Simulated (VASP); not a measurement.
## Si18N23F (a cell with a defect): single point with PBEsol

The system is Si18N23F (a cell with a defect).

```xyz
42
Lattice="7.6247 0.0000 0.0000 -3.8124 6.6032 0.0000 0.0000 0.0000 8.7313" Properties=species:S:1:pos:R:3 pbc="T T T"
Si   -1.5967    5.0614    0.7144
Si   -1.7987    5.1259    3.6387
Si   -1.5968    5.0611    6.5638
Si    0.2256    2.6850    0.7155
Si    0.2297    2.4553    3.6391
Si    0.2255    2.6844    6.5628
Si    1.3776    5.4443    0.7113
Si    1.7846    5.7441    3.6387
Si    1.3772    5.4441    6.5669
Si    5.3964    1.5868    2.1449
Si    5.3965    1.5864    5.1324
Si    5.4118    1.5396    8.0044
Si    3.5741    3.8913    2.1457
Si    3.5745    3.8915    5.1317
Si    3.5928    3.9128    8.0045
Si    2.4508    1.1274    2.1652
Si    2.4511    1.1275    5.1128
Si    2.4410    1.1470    8.0048
N     0.0017    4.3999    0.7923
N     0.0013    4.3990    6.4848
N     3.7989    2.1962    2.1957
N     3.7990    2.1963    5.0826
N     3.8149    2.1995    8.0049
N     2.4130    0.1872    0.7282
N     2.4249    0.1710    3.6390
N     2.4136    0.1871    6.5501
N     6.2585    2.0034    0.7225
N     6.2401    1.9472    3.6391
N     6.2585    2.0025    6.5556
N     2.7707    4.4173    0.7246
N     2.7992    4.4229    3.6391
N     2.7707    4.4173    6.5536
N     1.4310    6.4353    2.1599
N     1.4300    6.4349    5.1175
N     1.3962    6.4050    8.0047
N    -2.4554    4.5960    2.1740
N    -2.4547    4.5959    5.1032
N    -2.4394    4.6082    8.0044
N     1.0407    2.1706    2.1857
N     1.0409    2.1707    5.0919
N     1.0423    2.1855    8.0045
F    -0.1210    4.2909    3.6388
```

```json
{
  "Program": "VASP 6.6.1",
  "Task": "single point",
  "Functional": "PBEsol",
  "Potentials or basis": "VASP PAW PBE potentials, release 64 (Si, N, F)",
  "Cutoff": "520 eV",
  "k mesh": "1 × 1 × 1, shifted",
  "Occupations": "fermi-dirac, width 0.05 eV",
  "Spin": "no spin polarisation",
  "Dipole correction": "no",
  "Charge": "2",
  "Further INCAR settings": "LREAL = Auto; ALGO = Normal; EDIFF = 1e-06; NBANDS = 124; ISYM = 0; NELECT = 192.0"
}
```

| Quantity | Value |
| --- | --- |
| Largest force | 0.167 eV/Å |

Forces in eV/Å, atoms in the order of the input:
```
Si   0.014  0.127  0.004
Si   0.024  0.166 -0.002
Si   0.020  0.132 -0.022
Si   0.118 -0.006  0.017
Si   0.103 -0.003 -0.006
Si   0.117 -0.006 -0.034
Si  -0.033  0.010 -0.005
Si  -0.053  0.063  0.005
Si  -0.037  0.004 -0.004
Si  -0.025 -0.115  0.011
Si  -0.030 -0.116  0.011
Si  -0.042 -0.131  0.008
Si  -0.099 -0.006  0.032
Si  -0.101  0.000 -0.012
Si  -0.103 -0.009  0.006
Si   0.033  0.000  0.011
Si   0.028 -0.007 -0.005
Si   0.037 -0.013 -0.005
N   -0.004  0.041  0.005
N    0.008  0.058  0.005
N   -0.005 -0.023  0.005
N   -0.002 -0.025 -0.008
N    0.005 -0.029 -0.001
N   -0.038 -0.139 -0.015
N   -0.043 -0.107 -0.003
N   -0.042 -0.136  0.009
N   -0.086 -0.017 -0.017
N   -0.086  0.010 -0.010
N   -0.084 -0.015  0.000
N    0.028 -0.014 -0.019
N    0.067 -0.090 -0.009
N    0.030 -0.012 -0.002
N    0.022  0.103  0.031
N    0.027  0.104 -0.025
N    0.035  0.138 -0.001
N    0.088 -0.006 -0.049
N    0.073 -0.010  0.064
N    0.086  0.007  0.010
N   -0.018  0.018 -0.043
N   -0.015  0.013  0.056
N   -0.027  0.020  0.010
F    0.012  0.023 -0.001
```

Levels at points of the mesh, in eV from the Fermi level:
```csv
k point,band 92,band 93,band 94,band 95,band 96,band 97,band 98,band 99,band 100,band 101
"(0.25, 0.25, 0.25)",-1.85,-1.78,-1.58,-1.39,-1.23,2.71,3.40,3.95,4.16,4.21
```

It took 21 min on 1 thread of AMD EPYC 7R13 Processor (Zen 3), with other jobs on the host, peak memory 0.61 GiB.

Caveat: the cell carries a net charge on a neutralising background, which shifts energy and pressure; the cell is charged against a uniform background, so pressure and absolute levels hang on convention; the PAW data sets were made with another functional, which shifts forces and pressure a little.
